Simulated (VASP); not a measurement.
# B17BrN17 (a cell with a defect) in VASP: notebook

B17BrN17 (a cell with a defect) is run at these levels: PBE; tasks: single point.

Program: VASP 6.6.1. These are calculated values, not measurements. Logs are shortened: lines on timing, memory, paths and dates and some standing lists are left out, and cuts for length are marked.

**1. The cell of the first run**

The cell holds a defect, 35 atoms: a = 7.465 Å, b = 7.465 Å, c = 6.495 Å, α = 90.00°, β = 90.00°, γ = 120.00°.

**2. Single point, PBE**

Input file INCAR:

```
SYSTEM = B17BrN17
PREC = Accurate
ENCUT = 520
EDIFF = 1E-6
ISMEAR = -1
SIGMA = 0.01
LREAL = Auto
LASPH = .TRUE.
NELM = 120
ALGO = Normal
ISIF = 2
LWAVE = .FALSE.
LCHARG = .FALSE.
GGA = PE
NELECT = 142.0
NBANDS = 94
GGA_COMPAT = .FALSE.
ISYM = -1
```

Input file KPOINTS:

```
explicit points
1
Reciprocal
  0.25000000   0.25000000   0.25000000 1
```

Input file POSCAR:

```
B17BrN17
1.0
    7.4650312800      0.0000000000      0.0000000000
   -3.7325156400      6.4649067300      0.0000000000
    0.0000000000      0.0000000000      6.4954828800
B N Br
17 17 1
Direct
    0.1061971680      0.2209101916      0.2521483023
    0.2018142136      0.1056708922      0.7566028472
    0.1063620935      0.5539501362      0.2494108338
    0.2171496798      0.4412152033      0.7302655467
    0.1059958009      0.8868862228      0.2536578654
    0.2278507562      0.7806760588      0.7467994361
    0.4396225290      0.2211158277      0.2674122436
    0.5794890931      0.1066500704      0.7459146969
    0.4397059026      0.5543428996      0.2623241785
    0.4394038081      0.8868429411      0.2531588998
    0.5572204949      0.7669681122      0.7483014205
    0.7734889607      0.2209604562      0.2521799489
    0.8861708559      0.0988988196      0.7191771114
    0.7732426957      0.5543714933      0.2624958487
    0.8991288342      0.4436934536      0.7244311606
    0.7729796737      0.8871926109      0.2523030757
    0.8879090123      0.7678859114      0.7463668465
    0.1047867891      0.2175670628      0.7237498708
    0.2171022479      0.1099432917      0.2575889659
    0.1184786991      0.5601630990      0.7280787400
    0.2171897266      0.4432081419      0.2518946449
    0.1159059259      0.8900733906      0.7509468383
    0.2170501621      0.7765801173      0.2512097802
    0.5502206339      0.1100986267      0.2576836596
    0.4312287130      0.5452993671      0.7485533797
    0.5504366759      0.4436165489      0.2746934965
    0.4510178330      0.8892915477      0.7522251995
    0.5504848726      0.7767560781      0.2546027086
    0.7880416567      0.2186263058      0.7110960136
    0.8837723784      0.1099256127      0.2471330438
    0.7917534152      0.5489907247      0.7438531546
    0.8835522916      0.4431370023      0.2516312810
    0.7775055722      0.8783285277      0.7400823437
    0.8837192140      0.7765751772      0.2545502885
    0.4984660671      0.3191436368      0.8274763280
```

Potentials or basis: VASP PAW PBE potentials, release 64 (B, N, Br).

Run with:

```console
$ cat potpaw_PBE.64/B/POTCAR potpaw_PBE.64/N/POTCAR potpaw_PBE.64/Br/POTCAR > POTCAR
$ mpirun -np 1 vasp_std > vasp.out
```

OUTCAR:

```text
SYSTEM = B17BrN17
   PREC = Accurate
   ENCUT = 520
   EDIFF = 1E-6
   ISMEAR = -1
   LREAL = Auto
   LASPH = .TRUE.
   NELM = 120
   ISIF = 2
   GGA = PE
   NELECT = 142.0
   ISYM = -1

 ion  position               nearest neighbor table
   1  0.106  0.221  0.252-  19 1.43  21 1.44  30 1.44
   2  0.202  0.106  0.757-  18 1.37  22 1.40  35 2.03
   3  0.106  0.554  0.249-  21 1.43  23 1.44  32 1.44
   4  0.217  0.441  0.730-  25 1.39  20 1.41  18 1.45
   5  0.106  0.887  0.254-  23 1.43  34 1.44  19 1.44
   6  0.228  0.781  0.747-  20 1.43  22 1.43  27 1.44
[... 26 lines left out ...]
  33  0.778  0.878  0.740-  11 1.43  17 1.43  13 1.43
  34  0.884  0.777  0.255-  16 1.43   5 1.44  14 1.44
  35  0.498  0.319  0.827-   8 2.03   2 2.03  25 2.05  31 2.07

IMPORTANT INFORMATION: All symmetrisations will be switched off!
NOSYMM: (Re-)initialisation of all symmetry stuff for point group C_1.

----------------------------------------------------------------------------------------

                                     Primitive cell

  volume of cell :     313.4768

  direct lattice vectors                    reciprocal lattice vectors
     7.465031280  0.000000000  0.000000000     0.133957912  0.077340636  0.000000000
    -3.732515640  6.464906730  0.000000000     0.000000000  0.154681273  0.000000000
     0.000000000  0.000000000  6.495482880     0.000000000  0.000000000  0.153953142

  length of vectors
     7.465031280  7.465031281  6.495482880     0.154681273  0.154681273  0.153953142

  position of ions in fractional coordinates (direct lattice)
     0.106197168  0.220910192  0.252148302
     0.201814214  0.105670892  0.756602847
     0.106362094  0.553950136  0.249410834
     0.217149680  0.441215203  0.730265547
     0.105995801  0.886886223  0.253657865
     0.227850756  0.780676059  0.746799436
[... 27 lines left out ...]
     0.883719214  0.776575177  0.254550288
     0.498466067  0.319143637  0.827476328

  ion indices of the primitive-cell ions
   primitive index   ion index
                 1           1
                 2           2
                 3           3
                 4           4
                 5           5
                 6           6
[... 27 lines left out ...]
                34          34
                35          35

----------------------------------------------------------------------------------------

 KPOINTS: explicit points

Read explicit list of k-points.

 Found      1 k-points:

 Following reciprocal coordinates:
            Coordinates               Weight
  0.250000  0.250000  0.250000      1.000000
   k-points           NKPTS =      1   k-points in BZ     NKDIM =      1   number of bands    NBANDS=     94
   number of dos      NEDOS =    301   number of ions     NIONS =     35
   total plane-waves  NPLWV = 150528
   dimension x,y,z NGX =    56 NGY =   56 NGZ =   48
   dimension x,y,z NGXF=   112 NGYF=  112 NGZF=   96
   ions per type =              17  17   1
   NGX,Y,Z   is equivalent  to a cutoff of  12.47, 12.47, 12.29 a.u.
   NGXF,Y,Z  is equivalent  to a cutoff of  24.94, 24.94, 24.57 a.u.
 SYSTEM =  B17BrN17
   PREC   = accura    normal or accurate (medium, high low for compatibility)
   ISTART =      0    job   : 0-new  1-cont  2-samecut
   ICHARG =      2    charge: 1-file 2-atom 10-const
   ISPIN  =      1    spin polarized calculation?
   LNONCOLLINEAR =      F non collinear calculations
   LSORBIT =      F    spin-orbit coupling
   LASPH  =      T    aspherical Exc in radial PAW
   ENCUT  =  520.0 eV  38.22 Ry    6.18 a.u.  13.88 13.88 12.08*2*pi/ulx,y,z
   NELM   =    120;   NELMIN=  2; NELMDL= -5     # of ELM steps
   EDIFF  = 0.1E-05   stopping-criterion for ELM
   LREAL  =      T    real-space projection
   EDIFFG = 0.1E-04   stopping-criterion for IOM
   NSW    =      0    number of steps for IOM
   IBRION =     -1    ionic relax: 0-MD 1-quasi-New 2-CG
   NFREE  =      0    steps in history (QN), initial steepest desc. (CG)
   ISIF   =      2    stress and relaxation
   ISYM   =     -1    0-nonsym 1-usesym 2-fastsym
   POTIM  = 0.5000    time-step for ionic-motion
   TEBEG  =    0.0;   TEEND  =   0.0 temperature during run
   PSTRESS=    0.0 pullay stress
   NELECT =     142.0000    total number of electrons
   NUPDOWN=      -1.0000    fix difference up-down
   EMIN   =  10.00;   EMAX   =-10.00  energy-range for DOS
   EFERMI =   0.00;   METHOD = LEGACY
   ISMEAR =    -1;   SIGMA  =   0.01  broadening in eV -4-tet -1-fermi 0-gaus
   EFERMI_NEDOS =   21; number of points for ismear=-14 and -15
   IALGO  =     38    algorithm
   IMIX   =      4    mixing-type and parameters
     AMIX     =   0.40;   BMIX     =  1.00
     AMIX_MAG =   1.60;   BMIX_MAG =  1.00
  volume/ion in A,a.u.               =       8.96        60.44
  Fermi-wavevector in a.u.,A,eV,Ry     =   1.257291  2.375936 21.507829  1.580781
  Thomas-Fermi vector in A             =   2.390957
   LORBIT       =      0    0 simple, 1 ext, 2 COOP (PROOUT), +10 PAW based schemes
   GGA     = PE    functional components
   LHFCALC =     F    Hartree Fock is set to
   AEXX    =    0.0000 exact exchange contribution
   IVDW    =     0    specifies the selected vdW correction
   LEPSILON=     F    determine dielectric tensor
   LRPA    =     F    only Hartree local field effects (RPA)
 non-spin polarized calculation
  energy-cutoff  :      520.00
  volume of cell :      313.48
 maximum number of plane-waves:      8452
 NGX is ok and might be reduce to    56

 number of electron     141.9999999 magnetization

 Free energy of the ion-electron system (eV)
  ---------------------------------------------------
  ext. energy  EPLUGINS =         0.00000000
  ---------------------------------------------------
  free energy    TOTEN  =      -296.14017731 eV

  energy without entropy =     -296.14017731  energy(sigma->0) =     -296.14017731

 E-fermi :   2.9819     XC(G=0): -10.2648

 val. band max:        2.7105526537   @ k =   0.2500   0.2500   0.2500
 cond. band min:       3.8247641274   @ k =   0.2500   0.2500   0.2500
 fundamental gap:      1.1142114737
 Fermi energy:         2.9818743340

 k-point     1 :       0.2500    0.2500    0.2500
  band No.  band energies     occupation
      1     -15.7808      2.00000
      2     -14.8738      2.00000
      3     -14.6271      2.00000
      4     -14.1737      2.00000
      5     -13.6857      2.00000
      6     -13.6428      2.00000
[... 75 lines left out ...]
     82       9.4227      0.00000
     83       9.7701      0.00000
 [bands above 83 left out]

------------------------ aborting loop because EDIFF is reached ----------------------------------------

  FORCE on cell =-STRESS in cart. coord.  units (eV):
  Direction    XX          YY          ZZ          XY          YZ          ZX
  --------------------------------------------------------------------------------------
  -------------------------------------------------------------------------------------
  Total       36.5884973      6.9511911      0.2496856      3.3117796      0.1696437     -0.2450025
  in kB      187.0035356     35.5274856      1.2761410     16.9264806      0.8670478     -1.2522061
  external PRESSURE =      74.6023874 kB  Pullay stress =       0.0000000 kB

 VOLUME and BASIS-vectors are now :
 -----------------------------------------------------------------------------
  energy-cutoff  :      520.00
  volume of cell :      313.48
      direct lattice vectors                 reciprocal lattice vectors
     7.465031280  0.000000000  0.000000000     0.133957912  0.077340636  0.000000000
    -3.732515640  6.464906730  0.000000000     0.000000000  0.154681273  0.000000000
     0.000000000  0.000000000  6.495482880     0.000000000  0.000000000  0.153953142

 POSITION                                       TOTAL-FORCE (eV/Angst)
 -----------------------------------------------------------------------------------
     -0.03179      1.42816      1.63782         0.001398     -0.006045     -0.001829
      1.11213      0.68315      4.91450         0.009589     -0.002134     -0.003459
     -1.27363      3.58124      1.62004         0.001260     -0.007160     -0.002012
     -0.02581      2.85242      4.74343        -0.002380     -0.002341     -0.005341
     -2.51905      5.73364      1.64763         0.002110     -0.004029     -0.001499
     -1.21297      5.04700      4.85082         0.002446      0.010548      0.000447
[... 27 lines left out ...]
      3.69841      5.02049      1.65343        -0.000887      0.001608     -0.002671
      2.52986      2.06323      5.37486         0.004116     -0.003523      0.003075
 -----------------------------------------------------------------------------------
    total drift:                               -0.002878      0.000371     -0.006928

  FREE ENERGIE OF THE ION-ELECTRON SYSTEM (eV)
  ---------------------------------------------------
  free  energy   TOTEN  =      -296.1401773149 eV

  energy  without entropy=     -296.1401773149  energy(sigma->0) =     -296.14017731
```

OSZICAR:

```text
N       E                     dE             d eps       ncg     rms          rms(c)
DAV:   1     0.724567436212E+03    0.72457E+03   -0.72951E+04   188   0.142E+03
DAV:   2    -0.263789971727E+03   -0.98836E+03   -0.94166E+03   226   0.329E+02
DAV:   3    -0.328730841269E+03   -0.64941E+02   -0.64406E+02   232   0.862E+01
DAV:   4    -0.329810642263E+03   -0.10798E+01   -0.10770E+01   224   0.118E+01
DAV:   5    -0.329833798534E+03   -0.23156E-01   -0.23137E-01   232   0.167E+00    0.356E+01
DAV:   6    -0.299150328636E+03    0.30683E+02   -0.82620E+01   216   0.289E+01    0.165E+01
DAV:   7    -0.296837204504E+03    0.23131E+01   -0.76899E+00   216   0.955E+00    0.104E+01
DAV:   8    -0.296144543642E+03    0.69266E+00   -0.20283E+00   208   0.513E+00    0.259E+00
DAV:   9    -0.296147535361E+03   -0.29917E-02   -0.54287E-01   224   0.231E+00    0.118E+00
DAV:  10    -0.296137514535E+03    0.10021E-01   -0.10336E-01   224   0.904E-01    0.596E-01
DAV:  11    -0.296140053203E+03   -0.25387E-02   -0.21400E-02   208   0.493E-01    0.191E-01
DAV:  12    -0.296139901545E+03    0.15166E-03   -0.25863E-03   216   0.191E-01    0.112E-01
DAV:  13    -0.296140136277E+03   -0.23473E-03   -0.90329E-04   208   0.122E-01    0.423E-02
DAV:  14    -0.296140165732E+03   -0.29455E-04   -0.15989E-04   216   0.501E-02    0.253E-02
DAV:  15    -0.296140174756E+03   -0.90240E-05   -0.29672E-05   208   0.200E-02    0.137E-02
DAV:  16    -0.296140176704E+03   -0.19477E-05   -0.65958E-06   224   0.100E-02    0.584E-03
DAV:  17    -0.296140177315E+03   -0.61114E-06   -0.15114E-06   128   0.495E-03
   1 F= -.29614018E+03 E0= -.29614018E+03  d E =-.926619E-12
```

stdout:

```text
POSCAR found type information on POSCAR B N Br
 POSCAR found :  3 types and      35 ions
 scaLAPACK will be used
 LDA part: xc-table for (Slater+PW92), standard interpolation
 POSCAR, INCAR and KPOINTS ok, starting setup
 FFT: planning ... GRIDC
 FFT: planning ... GRID_SOFT
 FFT: planning ... GRID
 WAVECAR not read
 entering main loop
 the old and the new charge density differ
 old charge density:   143.00000 new  142.00000
    0.356E+01
```

Wall time 1.9 min (1 thread of Intel Xeon 8259CL, shared host); peak memory 0.37 GiB.

What came out:

```yaml
Free_energy: -296.1402 eV
Largest_force: 0.031 eV/Å
```

Forces on the atoms (eV/Å):
```
B    0.001 -0.006 -0.002
B    0.010 -0.002 -0.003
B    0.001 -0.007 -0.002
B   -0.002 -0.002 -0.005
B    0.002 -0.004 -0.001
B    0.002  0.011  0.000
B    0.000 -0.010  0.003
B   -0.028  0.014  0.001
B    0.002 -0.005  0.003
B    0.001 -0.005 -0.001
B    0.000  0.004  0.000
B    0.001 -0.008 -0.001
B    0.001  0.002 -0.008
B    0.000 -0.004  0.002
B    0.000 -0.006 -0.006
B    0.002 -0.006  0.001
B   -0.010  0.003  0.000
N    0.012  0.003  0.001
N   -0.001  0.004  0.002
N   -0.001  0.002 -0.001
N    0.000  0.003  0.001
N    0.005  0.003  0.003
N   -0.001  0.005 -0.001
N    0.000  0.005  0.001
N    0.012  0.003  0.006
N    0.000  0.005  0.000
N   -0.003  0.000  0.002
N   -0.001  0.002 -0.002
N    0.003  0.000  0.003
N    0.000  0.003 -0.002
N   -0.016  0.000  0.008
N   -0.002  0.004  0.001
N    0.005 -0.008 -0.002
N   -0.001  0.002 -0.003
Br   0.004 -0.004  0.003
```

Caveat: the cell carries a net charge on a neutralising background, which shifts energy and pressure; the cell is charged against a uniform background, so pressure and absolute levels hang on convention.

**3. Single point, PBE**

Input file INCAR:

```
PREC     = Accurate       # precision mode
ENCUT    = 520            # plane-wave cutoff, eV
EDIFF    = 1E-6           # SCF threshold, eV
ISMEAR   = -1             # smearing method
SIGMA    = 0.01           # smearing width, eV
LREAL    = Auto         
LASPH    = True           # aspherical terms in the spheres
NELM     = 120            # most SCF steps
ALGO     = Normal         # electronic algorithm
ISIF     = 2              # what is computed and relaxed
LWAVE    = False          # write WAVECAR
LCHARG   = False          # write CHGCAR
GGA      = PE             # functional
NBANDS   = 94             # bands
NELECT   = 142.0        
GGA_COMPAT= False        
ISYM     = -1
```

KPOINTS is that of step 2.

Edit POSCAR of step 2 so:

```diff
@@ -2,5 +2,5 @@
 1.0
-    7.4650312800      0.0000000000      0.0000000000
-   -3.7325156400      6.4649067300      0.0000000000
-    0.0000000000      0.0000000000      6.4954828800
+    7.4650312844      0.0000000000      0.0000000000
+   -3.7325156422      6.4649067324      0.0000000000
+    0.0000000000      0.0000000000      6.4954828762
 B N Br
```

Potentials or basis: VASP PAW PBE potentials, release 64 (B, N, Br).

Run with:

```console
$ cat potpaw_PBE.64/B/POTCAR potpaw_PBE.64/N/POTCAR potpaw_PBE.64/Br/POTCAR > POTCAR
$ mpirun -np 1 vasp_std > vasp.out
```

Run time: 2.2 min. Hardware: 1 thread of Intel Xeon 8259CL, shared host; peak memory 0.37 GiB.

It converged, with:

- Free energy: -296.1402 eV
- Largest force: 0.031 eV/Å

Forces on the atoms (eV/Å):
```
B    0.001 -0.006 -0.002
B    0.010 -0.002 -0.003
B    0.001 -0.007 -0.002
B   -0.002 -0.002 -0.005
B    0.002 -0.004 -0.001
B    0.002  0.011  0.000
B    0.000 -0.010  0.003
B   -0.028  0.014  0.001
B    0.002 -0.005  0.003
B    0.001 -0.005 -0.001
B    0.000  0.004  0.000
B    0.001 -0.008 -0.001
B    0.001  0.002 -0.008
B    0.000 -0.004  0.002
B    0.000 -0.006 -0.006
B    0.002 -0.006  0.001
B   -0.010  0.003  0.000
N    0.012  0.003  0.001
N   -0.001  0.004  0.002
N   -0.001  0.002 -0.001
N    0.000  0.003  0.001
N    0.005  0.003  0.003
N   -0.001  0.005 -0.001
N    0.000  0.005  0.001
N    0.012  0.003  0.006
N    0.000  0.005  0.000
N   -0.003  0.000  0.002
N   -0.001  0.002 -0.002
N    0.003  0.000  0.003
N    0.000  0.003 -0.002
N   -0.016  0.000  0.008
N   -0.002  0.004  0.001
N    0.005 -0.008 -0.002
N   -0.001  0.002 -0.003
Br   0.004 -0.004  0.003
```

Levels at points of the mesh, in eV from the Fermi level:
```
           k point  band 68  band 69  band 70  band 71  band 72  band 73  band 74  band 75
(0.25, 0.25, 0.25)    -0.71    -0.62    -0.58    -0.27     0.84     3.67     4.17     4.50
```

Caveat: the cell carries a net charge on a neutralising background, which shifts energy and pressure; the cell is charged against a uniform background, so pressure and absolute levels hang on convention.
